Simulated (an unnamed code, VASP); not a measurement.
# CaSe in VASP and in the unnamed code

INCAR

```
SYSTEM = CaSe
ALGO     = Normal         ! electronic algorithm
EDIFF    = 1E-7           ! SCF threshold, eV
ENCUT    = 520            ! plane-wave cutoff, eV
ISIF     = 2              ! what is computed and relaxed
ISMEAR   = 0              ! smearing method
LASPH    = .TRUE.         ! aspherical terms in the spheres
LCHARG   = .TRUE.         ! write CHGCAR
LELF     = .TRUE.         ! ELF
LREAL    = .FALSE.        ! projectors in reciprocal space
LVHAR    = .TRUE.       
LWAVE    = .FALSE.        ! write WAVECAR
NBANDS   = 15             ! bands
NELM     = 80             ! most SCF steps
PREC     = Accurate       ! precision mode
SIGMA    = 0.05           ! smearing width, eV
```

The input KPOINTS:

```
k-points
0
G
  6 6 6
  0 0 0
```

The input POSCAR:

```
CaSe
1.0
    0.0000000000      3.3000000000      3.3000000000
    3.3000000000      0.0000000000      3.3000000000
    3.3000000000      3.3000000000      0.0000000000
Ca Se
1 1
Direct
    0.0000000000      0.0000000000      0.0000000000
    0.7171960074      0.7609346642      0.7609346642
```

Input for the unnamed code:

```yaml
crystal:
  lattice:
    - [0.0, 3.3, 3.3]
    - [3.3, 0.0, 3.3]
    - [3.3, 3.3, 0.0]
  atoms:
    - { symbol: Ca, position: [0.0, 0.0, 0.0] }
    - { symbol: Se, position: [0.7171960074, 0.7609346642, 0.7609346642] }
basis:
  ecutwfc: 420
kpoints:
  mp_grid: { grid: [6, 6, 6] }
hamiltonian:
  xc: lda
scf:
  occupations: { method: gaussian, width: 0.05 }
output:
  forces: true
  stress: true
  eigenvalues: true
```

Change from the starting cell: all Se atoms moved +0.125 Å, as atom 2 towards its neighbour atom 1 (Ca) at 2.858 Å.

Alike in both runs: task single point; functional LDA; k mesh 6 × 6 × 6; occupations gaussian, width 0.05 eV; no spin polarisation.

|  | VASP | unnamed code |
| --- | --- | --- |
| version | VASP 6.6.1 | unnamed code |
| potentials or method | VASP PAW LDA potentials, release 64 (Ca_sv, Se), cutoff 520 eV | scalar-relativistic, plane waves, PAW |
| valence electrons in the cell | 16 | 26 |

The unnamed code gave:

```
gap on the k mesh at the Fermi level (eV)                     : 2.79
least direct gap on the mesh (eV)                             : 2.92
pressure (GPa)                                                : -2.5
traceless stress, the component that is largest in VASP (GPa) : -0.80
rms of the force components (eV/Å)                            : 0.307
```

Task: Estimate VASP's values.

Result: gap on the k mesh at the Fermi level (eV): 2.80; least direct gap on the mesh (eV): 2.93; pressure (GPa): -2.4; traceless stress, the component that is largest in VASP (GPa): -0.83; rms of the force components (eV/Å): 0.312.

LDA's correlation is that of Perdew and Zunger in VASP and of Perdew and Wang (1992) in the unnamed code. Atom by atom the forces differ by 0.005 eV/Å (rms over components). VASP's potentials hold 16 valence electrons a cell and the unnamed code's 26, so a difference there can come from the potentials and not from the codes.

Run times:

- unnamed code: 2.5 s of wall time on 1 thread (processor not recorded), started by `dft run input.yaml --threads 1 --pin off --max-ram 1228MiB --backend cpu --events-out ev --progress --plain --runs-dir out`.

Each run was timed once on a shared host, so it is rough. A time includes anything else that the run computed. The unnamed code was a development build.
